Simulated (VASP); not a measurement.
Write the native input for VASP 6.6.1 that does the following.

* Task: single point
* Functional: PBE
* Potentials or basis: VASP PAW PBE potentials, release 64 (Ge_d)
* Cutoff: 520 eV
* k mesh: 10 × 10 × 15
* Occupations: fermi-dirac, width 0.1 eV
* Spin: no spin polarisation
* Dipole correction: no
* Further INCAR settings: ALGO = Normal; EDIFF = 1e-06; NBANDS = 28

The structure of Ge lies in POSCAR:

```
Ge
1.0
    4.7742144128      0.0000000000      0.0000000000
   -2.3871072064      4.1345909646      0.0000000000
    0.0000000000      0.0000000000      2.7099589933
Ge
3
Direct
    0.0000000000      1.0000000000      0.0000000000
    0.3333333333      0.6666666667      0.5000000000
    0.6666666667      0.3333333333      0.5000000000
```

This isn't the form of Ge at room conditions, which is diamond.

These files were run (other wordings do the same):

INCAR

```
SYSTEM = Ge
ALGO = Normal
EDIFF = 1E-6
ENCUT = 520
GGA = PE
ISIF = 2
ISMEAR = -1
LASPH = .TRUE.
LCHARG = .TRUE.
LELF = .TRUE.
LREAL = .FALSE.
LVHAR = .TRUE.
LWAVE = .FALSE.
NBANDS = 28
NELM = 80
PREC = Accurate
SIGMA = 0.1
```

KPOINTS

```
k-points
0
G
  10 10 15
  0 0 0
```

Potentials or basis: VASP PAW PBE potentials, release 64 (Ge_d).

Run with:

```console
$ cat potpaw_PBE.64/Ge_d/POTCAR > POTCAR
$ mpirun -np 1 vasp_std > vasp.out
```

Results of the run:

* Pressure: 6.6 GPa
* Band gap on the k mesh: zero (bands 21 and 22 overlap by 5.45 eV)

Caveat: the cell stands under pressure.

It took 4.5 min on 1 thread of Oxide Virtual Turin-like Processor, on a shared host, peak memory 0.22 GiB.
